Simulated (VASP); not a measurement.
Write the native input for VASP 6.6.1 that does the following.

```yaml
Task: single point
Functional: PBE
Potentials_or_basis: VASP PAW PBE potentials, release 64 (Ta_pv, Cl, F)
Cutoff: 600 eV
k_mesh: 4 × 4 × 2
Occupations: gaussian, width 0.15 eV
Spin: no spin polarisation
Dipole_correction: no
Further_INCAR_settings: ALGO = Normal; EDIFF = 1e-06; NBANDS = 24
```

The structure of TaCl2F lies in POSCAR:

```
TaCl2F
1.0
    4.1065091180      0.0008380981      0.0076815215
    0.0019591835      3.1513681781     -0.0060614637
    1.9940702128      1.5409288005      6.9950573951
Ta Cl F
1 2 1
Direct
    0.0000000000      0.0000000000      0.0000000000
    0.8668367333      0.3680305139      0.2726992708
    0.1331632667      0.6319694861      0.7273007292
    0.5000000000      0.0000000000      0.0000000000
```

The cell was generated, and may not be a known phase.

These files were run (other wordings do the same):

INCAR

```
SYSTEM = TaCl2F
PREC     = Accurate       ! precision mode
ENCUT    = 600            ! plane-wave cutoff, eV
EDIFF    = 1E-6           ! SCF threshold, eV
ISMEAR   = 0              ! smearing method
SIGMA    = 0.15           ! smearing width, eV
LREAL    = .FALSE.        ! projectors in reciprocal space
LASPH    = .TRUE.         ! aspherical terms in the spheres
NELM     = 120            ! most SCF steps
ALGO     = Normal         ! electronic algorithm
ISIF     = 2              ! what is computed and relaxed
LWAVE    = .FALSE.        ! write WAVECAR
LCHARG   = .FALSE.        ! write CHGCAR
GGA      = PE             ! functional
NBANDS   = 24             ! bands
GGA_COMPAT= .FALSE.
```

KPOINTS

```
Automatic mesh
0
G
  4 4 2
  0 0 0
```

Potentials or basis: VASP PAW PBE potentials, release 64 (Ta_pv, Cl, F).

Run with:

```sh
$ cat potpaw_PBE.64/Ta_pv/POTCAR potpaw_PBE.64/Cl/POTCAR potpaw_PBE.64/F/POTCAR > POTCAR
$ mpirun -np 1 vasp_std > vasp.out
```

It gave:

- Pressure: 0.1 GPa
- Largest force: 0.005 eV/Å
- Band gap on the k mesh: zero (bands 16 and 17 overlap by 0.95 eV)

Caveat: the k points lie up to 0.51 Å⁻¹ apart, too coarse for converged energies and pressures of a metal; spin-orbit coupling is left out, which moves the levels of the heavy elements.

Wall time 40 s on 1 thread of Intel Xeon 8481C, with other jobs on the host, peak memory 0.26 GiB.
